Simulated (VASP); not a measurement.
Here is a VASP 6.6.1 calculation.

The input POSCAR:

```
Al3Pd2
1.0
    2.5618750000      4.4520940000     -0.1527380000
   -2.8038590000      4.5918030000     -0.1512490000
   -0.0011550000     -0.1361660000      4.3836780000
Pd Al
2 3
Direct
    0.3268620000      0.3408160000      0.0038340000
    0.6680060000      0.6747320000      0.9939560000
    0.4847870000      0.4987720000      0.4898310000
    0.5085580000      0.9957230000      0.5026250000
    0.0010200000      0.4925200000      0.5059630000
```

INCAR.step1

```
  ALGO = Normal
  EDIFF = 1E-5
  ENCUT = 440
  GGA = PE
  GGA_COMPAT = F
  ISMEAR = -1
  LASPH = T
  LCHARG = F
  LDAU = T
  LDAUJ = 0 0
  LDAUL = 2 -1
  LDAUTYPE = 2
  LDAUU = 3.13 0
  LMAXMIX = 4
  LREAL = F
  LWAVE = T
  NBANDS = 22
  NELM = 200
  PREC = Accurate
  SIGMA = 0.1
```

File INCAR.step2:

```
  ALGO = Normal
  EDIFF = 1E-6
  ENCUT = 440
  GGA_COMPAT = F
  ISIF = 2
  ISMEAR = -1
  ISTART = 1
  LASPH = T
  LCHARG = F
  LDAU = T
  LDAUJ = 0 0
  LDAUL = 2 -1
  LDAUPRINT = 1
  LDAUTYPE = 2
  LDAUU = 3.13 0
  LMAXMIX = 4
  LMIXTAU = T
  LREAL = F
  LWAVE = F
  METAGGA = R2SCAN
  NBANDS = 22
  NELM = 200
  PREC = Accurate
  SIGMA = 0.1
```

Contents of KPOINTS:

```
Automatic mesh
0
Gamma
  4 4 4
  0.5 0 0.5
```

Potentials or basis: VASP PAW PBE potentials, release 64 (Pd, Al).

Command:

```sh
$ cat potpaw_PBE.64/Pd/POTCAR potpaw_PBE.64/Al/POTCAR > POTCAR
$ cp INCAR.step1 INCAR
$ mpirun -np 1 vasp_std > vasp.out
$ cp INCAR.step2 INCAR
$ mpirun -np 1 vasp_std > vasp.out
```

Question: Predict the largest force.

Answer: 0.870 eV/Å.

Question: Estimate the pressure.

Answer: -6.0 GPa.

Question: What does it give for the band gap on the k mesh?

Answer: Zero (an odd number of electrons rules out a gap without spin polarisation).

Stress tensor (GPa, compression positive):
```
 -2.02   1.47   0.11
  1.47  -0.81   1.13
  0.11   1.13 -15.27
```

Caveat: the stress differs along the axes, from -15 to -1 GPa; the PAW data sets were made with another functional, which shifts forces and pressure a little; U without spin polarisation on a metal has little footing; the U is typed as a test and isn't derived for this compound.

The r2SCAN+U single point behind this (5 atoms in its input) took 4.5 min of wall time on one MPI rank of Intel Xeon 8481C. The host was shared, so the time is rough.
